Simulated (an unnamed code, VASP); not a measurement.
# One calculation of BP, two programs

The input INCAR:

```
  PREC = Accurate
  ENCUT = 420
  EDIFF = 1E-6
  ISMEAR = 0
  SIGMA = 0.04
  LREAL = F
  LASPH = T
  NELM = 120
  ALGO = Normal
  ISIF = 2
  LWAVE = F
  LCHARG = F
  LDIPOL = T
  IDIPOL = 3
  DIPOL = 0.5 0.5 0.649
  GGA = PS
  IVDW = 12
  NBANDS = 11
  GGA_COMPAT = F
  NELMDL = -8
```

The input KPOINTS:

```
regular mesh
0
Gamma
  12 12 1
```

The input POSCAR:

```
BP
1.0
    3.1881876348      0.0000000000      0.0000000000
   -1.5940938174      2.7610514838      0.0000000000
    0.0000000000      0.0000000000     21.4000000000
B P
1 1
Direct
    0.3333333333      0.6666666667      0.6492749633
    0.0000000000      0.0000000000      0.6479754556
```

Input for the unnamed code:

```yaml
crystal:
  lattice:
    - [3.1881876348, 0.0, 0.0]
    - [-1.5940938174, 2.7610514838, 0.0]
    - [0.0, 0.0, 21.4]
  atoms:
    - { symbol: B, position: [0.3333333333, 0.6666666667, 0.6492749633] }
    - { symbol: P, position: [0.0, 0.0, 0.6479754556] }
basis:
  ecutwfc: 420
kpoints:
  mp_grid: { grid: [12, 12, 1] }
hamiltonian:
  xc: pbesol
  dispersion: d3bj
  pseudopotentials: { kind: paw, paw: { folder: soft_1 } }
scf:
  occupations: { method: gaussian, width: 0.04 }
  n_extra_bands: 6
  max_iter: 160
output:
  forces: true
  eigenvalues: true
  write_density: true
  write_potential: true
  elf: true
  volumetric_format: npy
efield:
  axis: 3
  dipole_correction: true
```

Alike in both runs: task single point; functional PBEsol; dispersion D3(BJ); k mesh 12 × 12 × 1; occupations gaussian, width 0.04 eV; no spin polarisation.

|  | VASP | unnamed code |
| --- | --- | --- |
| version | VASP 6.6.1 | unnamed code |
| potentials or method | VASP PAW PBE potentials, release 64 (B, P), cutoff 420 eV | scalar-relativistic, plane waves, PAW |
| valence electrons in the cell | 8 | 8 |

|  | VASP | unnamed code | unnamed code less VASP |
| --- | --- | --- | --- |
| gap on the k mesh at the Fermi level (eV) | 0.86 | 0.85 | -0.014 |
| least direct gap on the mesh (eV) | 0.86 | 0.85 | -0.014 |
| rms of the force components (eV/Å) | 0.042 | 0.042 | +0.0003 |

VASP's potentials were made for PBE, not for PBEsol, and the unnamed code warns of the same on its side. Atom by atom the forces differ by 0.000 eV/Å (rms over components). The unnamed code's warnings: xc potential rough in thin density.

Run times:

- unnamed code: 1.5 s of wall time on 2 threads of an Intel Xeon 6975P-C (Granite Rapids), started by `dft run input.yaml --threads 2 --pin off --max-ram 5120MiB --backend cpu --events-out ev --progress --plain --runs-dir out`.

Each time is that of a single run on a host shared with other jobs, which can slow it. A time includes anything else that the run computed. The unnamed code was a development build.
